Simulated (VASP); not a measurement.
Input of a VASP 6.6.1 run:

File INCAR:

```
SYSTEM = Sn2Te
ALGO = Normal
EDIFF = 1E-6
ENCUT = 500
GGA = PE
GGA_COMPAT = .FALSE.
ISIF = 2
ISMEAR = 0
LASPH = .TRUE.
LCHARG = .FALSE.
LREAL = .FALSE.
LWAVE = .FALSE.
NBANDS = 24
NELM = 120
PREC = Accurate
SIGMA = 0.2
```

Contents of KPOINTS:

```
k-points
0
G
  4 4 4
  0 0 0
```

POSCAR

```
Sn2Te
1.0
    2.8665441359      1.6550000285      3.1276258858
   -2.8665441359      1.6550000285      3.1276258858
    0.0000000000     -3.3100000570      3.1276258858
Sn Te
2 1
Direct
    0.8368319090      0.8368319090      0.8368319090
    0.1631680910      0.1631680910      0.1631680910
    0.5000000000      0.5000000000      0.5000000000
```

Potentials or basis: VASP PAW PBE potentials, release 64 (Sn_d, Te).

Launch:

```console
$ cat potpaw_PBE.64/Sn_d/POTCAR potpaw_PBE.64/Te/POTCAR > POTCAR
$ mpirun -np 1 vasp_std > vasp.out
```

Question: Estimate the pressure.

Answer: 0.0 GPa.

Question: Estimate the band gap on the k mesh.

Answer: Zero (bands 17 and 18 overlap by 3.14 eV).

Question: Predict the largest force.

Answer: 0.019 eV/Å.

Forces on the atoms (eV/Å):
```
Sn   0.000  0.000 -0.019
Sn   0.000  0.000  0.019
Te   0.000  0.000  0.000
```

Caveat: spin-orbit coupling is left out, which moves the levels of the heavy elements.

Timing: the PBE single point behind this (3 atoms in its input) took 47 s of wall time on one MPI rank of Intel Xeon 8481C. The host was shared with other jobs.
